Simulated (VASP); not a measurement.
Si2Ge3, 10 atoms in the cell. It takes space group P3m1 (No. 156, trigonal). Conventional cell: a = 3.118 Å, b = 3.118 Å, c = 21.191 Å, α = 90.00°, β = 90.00°, γ = 120.00°. Si (site symmetry 3m) has 9 Si at 2.59 to 3.12 Å and 3 Ge at 2.75 Å within 3.4 Å. Within 3.6 Å of Si (site symmetry 3m) lie 6 Ge at 2.71 to 2.76 Å and 6 Si at 3.12 Å. Within 3.4 Å of Si (site symmetry 3m) lie 9 Si at 2.59 to 3.12 Å and 3 Ge at 2.77 Å. Si (site symmetry 3m) has 6 Ge at 2.72 to 2.74 Å and 6 Si at 3.12 Å within 3.6 Å. Within 3.6 Å of Ge (site symmetry 3m) lie 3 Si at 2.72 Å and 9 Ge at 2.95 to 3.12 Å. Within 3.6 Å of Ge (site symmetry 3m) lie 3 Si at 2.71 Å and 9 Ge at 2.91 to 3.12 Å. Ge (site symmetry 3m) has 6 Si at 2.76 to 2.77 Å and 6 Ge at 3.12 Å within 3.6 Å. Ge (site symmetry 3m) has 3 Si at 2.74 Å and 9 Ge at 2.91 to 3.12 Å within 3.6 Å. 

* Program: VASP 6.6.1
* Task: single point
* Functional: PBE
* Potentials or basis: VASP PAW PBE potentials, release 64 (Si, Ge_d)
* Cutoff: 520 eV
* k mesh: 6 × 6 × 1
* Occupations: gaussian, width 0.1 eV
* Spin: no spin polarisation
* Dipole correction: no
* Further INCAR settings: ALGO = Normal; EDIFF = 1e-06; NBANDS = 61

Potentials or basis: VASP PAW PBE potentials, release 64 (Si, Ge_d).

Command:

```bash
$ cat potpaw_PBE.64/Si/POTCAR potpaw_PBE.64/Ge_d/POTCAR > POTCAR
$ mpirun -np 1 vasp_std > vasp.out
```

Hardware: 1 thread of Intel(R) Xeon(R) 6975P-C (Granite Rapids), on a shared host.

Q: How long does it take, and how much memory?

A: Wall time 66 s on 1 thread of Intel(R) Xeon(R) 6975P-C (Granite Rapids) (shared host), peak memory 0.29 GiB. Counts: scf iterations 17, k points 7.
